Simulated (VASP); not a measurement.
Set up this calculation in VASP 6.6.1, as the native input.

```yaml
Task: single point
Functional: PBE
Potentials_or_basis: VASP PAW PBE potentials, release 64 (Br)
Cutoff: 520 eV
k_mesh: 13 × 13 × 13
Occupations: fermi-dirac, width 0.1 eV
Spin: no spin polarisation
Dipole_correction: no
Further_INCAR_settings: ALGO = Normal; EDIFF = 1e-06; NBANDS = 14
```

The structure of Br lies in POSCAR:

```
Br
1.0
   -2.3669516636      2.3669516636      1.2162930682
    2.3669516636     -2.3669516636      1.2162930682
    2.3669516636      2.3669516636     -1.2162930682
Br
2
Direct
   -0.3750000000     -0.1250000000     -0.2500000000
    0.3750000000      0.1250000000      0.2500000000
```

These files were run (other wordings do the same):

INCAR

```
SYSTEM = Br
  PREC = Accurate
  ENCUT = 520
  EDIFF = 1E-6
  ISMEAR = -1
  SIGMA = 0.1
  LREAL = .False.
  LASPH = .True.
  NELM = 100
  ALGO = Normal
  ISIF = 2
  LWAVE = .False.
  LCHARG = .True.
  GGA = PE
  LELF = .True.
  LVHAR = .True.
  NBANDS = 14
```

KPOINTS

```
regular mesh
0
Gamma
  13 13 13
  0 0 0
```

Potentials or basis: VASP PAW PBE potentials, release 64 (Br).

Command:

```console
$ cat potpaw_PBE.64/Br/POTCAR > POTCAR
$ mpirun -np 1 vasp_std > vasp.out
```

Results of the run:

The pressure is 126.2 GPa. The band gap on the k mesh is zero (bands 7 and 8 overlap by 6.27 eV).

Caveat: the cell stands under pressure.

Wall time 34 s on 1 thread of Intel Xeon 8481C, with other jobs on the host, peak memory 0.2 GiB.
